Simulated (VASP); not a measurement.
Crystal: GaN.

```
Ga N
1.0
     3.04449    0.00000    0.00000
    -1.52224    2.63660    0.00000
     0.00000    0.00000    5.24313
Ga N
2 2
Direct
  0.33333 0.66667 0.00031
  0.66667 0.33333 0.50031
  0.33333 0.66667 0.37669
  0.66667 0.33333 0.87669
```

This cell differs from its parent crystal: strained cell.

| Property | Result |
| --- | --- |
| Program | VASP 6.6.1 |
| Task | relaxation of the atoms |
| Functional | LDA |
| Potentials or basis | VASP PAW LDA potentials, release 64 (Ga_d, N) |
| Cutoff | 520 eV |
| k mesh | 9 × 9 × 4 |
| Occupations | gaussian, width 0.02 eV |
| Spin | no spin polarisation |

At the start: pressure 13.4 GPa; volume 10.52 Å³/atom.

Where does the relaxation end?

Over 3 steps the energy falls by 9.4 meV/atom at a fixed cell; space group P6_3mc (No. 186, to 0.1 Å) before and after.

The path:
| step | energy change (eV) | largest force (eV/Å) | pressure (GPa) |
| --- | --- | --- | --- |
| 1 | 0.0000 | 0.6781 | 13.41 |
| 2 | -0.0354 | 0.1863 | 11.94 |
| 3 | -0.0377 | 0.0004 | 12.14 |

Final structure:
```cif
data_structure
_symmetry_space_group_name_H-M 'P 1'
_symmetry_Int_Tables_number 1
_cell_length_a 3.0445
_cell_length_b 3.0445
_cell_length_c 5.2431
_cell_angle_alpha 90.000
_cell_angle_beta 90.000
_cell_angle_gamma 120.000
_cell_volume 42.09
loop_
_atom_site_label
_atom_site_type_symbol
_atom_site_fract_x
_atom_site_fract_y
_atom_site_fract_z
_atom_site_occupancy
Ga1 Ga 0.33333 0.66667 0.00537 1
Ga2 Ga 0.66667 0.33333 0.50537 1
N1 N 0.33333 0.66667 0.37163 1
N2 N 0.66667 0.33333 0.87163 1
```

Caveat: the cell differs from its parent crystal (strained cell).

The LDA relaxation behind this (4 atoms in its input) took 90 s of wall time on one MPI rank of virtual AMD Turin. Launch command: `mpirun -np 1 vasp_std > vasp.out`. The host was shared with other jobs, which can slow a run.
